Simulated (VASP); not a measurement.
# HfC: single point with PBE

The system is HfC.

```
CELL_PARAMETERS angstrom
0.00000 2.33273 2.33273
2.33273 0.00000 2.33273
2.33273 2.33273 0.00000
ATOMIC_POSITIONS crystal
Hf 0.50000 0.50000 0.50000
C 0.00000 0.00000 0.00000
```

```
Program                : VASP 6.6.1
Task                   : single point
Functional             : PBE
Potentials or basis    : VASP PAW PBE potentials, release 64 (Hf_pv, C)
Cutoff                 : 600 eV
k mesh                 : 12 × 12 × 12
Occupations            : gaussian, width 0.05 eV
Spin                   : no spin polarisation
Dipole correction      : no
Further INCAR settings : ALGO = Normal; EDIFF = 1e-06; NBANDS = 14
```

```json
{
 "Pressure": "-2.8 GPa",
 "Band gap on the k mesh": "zero (bands 7 and 8 overlap by 1.42 eV)"
}
```

Levels at points of the mesh, in eV from the Fermi level:
```csv
k point,band 3,band 4,band 5,band 6,band 7,band 8,band 9,band 10,band 11,band 12
"(0.00, 0.00, 0.00)",-29.66,-12.30,0.95,0.95,0.95,1.35,1.35,1.35,3.32,3.32
"(0.50, 0.00, 0.00)",-29.73,-8.62,-6.13,-2.99,-2.99,5.21,5.21,5.68,6.46,11.22
"(0.50, 0.50, 0.00)",-29.89,-10.41,-2.64,-1.78,-0.15,-0.15,5.21,6.61,6.61,8.26
```

It took 28 s on 1 thread of Intel Xeon 8481C (shared host), peak memory 0.18 GiB.

Caveat: spin-orbit coupling is left out, which moves the levels of the heavy elements.
